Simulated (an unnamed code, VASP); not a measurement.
## Te2Mo in VASP and in the unnamed code

```
Mo Te
1.0
     3.56136    0.00000    0.00000
    -1.78068    3.08423    0.00000
     0.00000    0.00000   31.53418
Mo Te
1 2
Cartesian
  0.0000 2.0562 9.0000
  1.7807 1.0281 10.7890
  1.7807 1.0281 7.2110
```

Alike in both runs: task single point; functional LDA; k mesh 12 × 12 × 1; no spin polarisation.

```csv
,VASP,unnamed code
version,VASP 6.6.1,unnamed code
potentials or method,"VASP PAW LDA potentials, release 64 (Mo_sv, Te)","plane waves, PAW"
plane-wave cutoff (eV),520,420
occupations,"gaussian, width 0.01 eV",fixed
valence electrons in the cell,26,46
```

The unnamed code gave:

* gap on the k mesh at the Fermi level (eV): 1.04
* rms of the force components (eV/Å): 0.196

**Question.** Which values does VASP return?

**Answer.** gap on the k mesh at the Fermi level (eV): 1.04; rms of the force components (eV/Å): 0.171.

LDA's correlation is that of Perdew and Zunger in VASP and of Perdew and Wang (1992) in the unnamed code. Atom by atom the forces differ by 0.025 eV/Å (rms over components). VASP's potentials hold 26 valence electrons a cell and the unnamed code's 46, so a difference there can come from the potentials and not from the codes.

Spin-orbit coupling is off throughout.

Time and hardware:

- unnamed code: 6 s of wall time on 4 threads of an Arm Neoverse V1, started by `dft run input.yaml --threads 4 --pin off --max-ram 7372MiB --backend cpu --events-out ev --progress --plain --runs-dir out`.

Each run was timed once on a shared host, so it is rough. A time includes anything else that the run computed. The unnamed code was a development build. These times show the scale of the cost.
